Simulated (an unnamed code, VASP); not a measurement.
# One calculation of SiRu, two programs

```xyz
2
Lattice="2.0773 -2.0774 0.0000 2.0773 2.0774 0.0000 0.0000 0.0000 2.9379" Properties=species:S:1:pos:R:3 pbc="T T T"
Si    0.0000    0.0000    0.0000
Ru    2.0773    0.0000    1.4689
```

Alike in both runs: functional PBE; k mesh 6 × 6 × 6; occupations gaussian, width 0.1 eV; no spin polarisation.

The unnamed code relaxed the structure, and its values are those at the end. VASP's run is a single point on that final structure, the one shown.

|  | VASP | unnamed code |
| --- | --- | --- |
| version | VASP 6.6.1 | unnamed code |
| potentials or method | VASP PAW PBE potentials, release 64 (Si, Ru_pv), cutoff 500 eV | scalar-relativistic, plane waves, PAW |
| valence electrons in the cell | 18 | 20 |

|  | VASP | unnamed code | unnamed code less VASP |
| --- | --- | --- | --- |
| gap on the k mesh at the Fermi level (eV) | none | none | - |
| pressure (GPa) | 0.0 | 0.0 | 0.00 |

A gap of «none» marks a metal or a gap that the smearing closes. The functional is the same, so the differences come from potentials, cutoffs and numerics. VASP's potentials hold 18 valence electrons a cell and the unnamed code's 20, so a difference there can come from the potentials and not from the codes.

Run times:

- unnamed code: 11 s of wall time on 1 thread of an Intel Xeon Platinum 8488C (Sapphire Rapids), started by `dft run input.yaml --threads 1 --pin off --max-ram 2560MiB --backend cpu --events-out ev --progress --plain --runs-dir out`.

Each time is that of a single run on a shared host, so it is rough. The unnamed code's time covers its whole relaxation, of 12 steps. The unnamed code was a development build. These times show the scale of the cost.
